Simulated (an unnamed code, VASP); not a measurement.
**One calculation of HfN, two programs**

```
Hf N
1.0
     3.21578    0.00000    0.00000
     0.00000    7.87701    0.00000
     0.00000    0.00000   24.28314
Hf N
11 11
Direct
  0.50000 0.16633 0.31569
  0.00000 0.81844 0.34108
  0.50000 0.49725 0.38002
  0.00000 0.16864 0.42585
  0.50000 0.83905 0.45990
  0.00000 0.50000 0.50000
  0.50000 0.16095 0.54010
  0.00000 0.83136 0.57415
  0.50000 0.50275 0.61998
  0.00000 0.18156 0.65892
  0.50000 0.83367 0.68431
  0.50000 0.67775 0.31793
  0.00000 0.32755 0.34752
  0.50000 0.00369 0.38527
  0.00000 0.66916 0.42240
  0.50000 0.33584 0.46315
  0.00000 0.00000 0.50000
  0.50000 0.66416 0.53685
  0.00000 0.33084 0.57760
  0.50000 0.99631 0.61473
  0.00000 0.67245 0.65248
  0.50000 0.32225 0.68207
```

Alike in both runs: functional PBE; k mesh 11 × 5 × 1; occupations gaussian, width 0.1 eV; no spin polarisation.

The unnamed code relaxed the structure, and its values are those at the end. VASP's run is a single point on that final structure, the one shown.

|  | VASP | unnamed code |
| --- | --- | --- |
| version | VASP 6.6.1 | unnamed code |
| potentials or method | VASP PAW PBE potentials, release 64 (Hf_pv, N), cutoff 520 eV | scalar-relativistic, plane waves, PAW |
| valence electrons in the cell | 165 | 341 |

VASP gave:

| Property | Result |
| --- | --- |
| gap on the k mesh at the Fermi level (eV) | none |
| rms of the force components (eV/Å) | 0.035 |
| work function, face that differs most (eV) | 3.94 |

Question: Which values does the unnamed code return?

Answer: gap on the k mesh at the Fermi level (eV): none; rms of the force components (eV/Å): 0.003; work function, face that differs most (eV): 3.93.

A gap of «none» marks a metal or a gap that the smearing closes. VASP's potentials hold 165 valence electrons a cell and the unnamed code's 341, so a difference there can come from the potentials and not from the codes.

Neither program's run includes spin-orbit coupling.

Time and hardware:

|  | unnamed code | VASP |
| --- | --- | --- |
| wall time | 8.0 min | not given |
| run on | 8 threads | 1 core |
| processor | Arm Neoverse V1 | AMD EPYC 9R45 (Zen 5) |
| launch command | `dft run input.yaml --threads 8 --pin off --max-ram 15360MiB --backend cpu --events-out ev --progress --plain --runs-dir out` | `mpirun -np 1 vasp_std > vasp.out` |

Each run was timed once on a host shared with other jobs, which can slow it. The unnamed code's time covers its whole relaxation, of 7 steps. The unnamed code was a development build. These times show the scale of the cost.
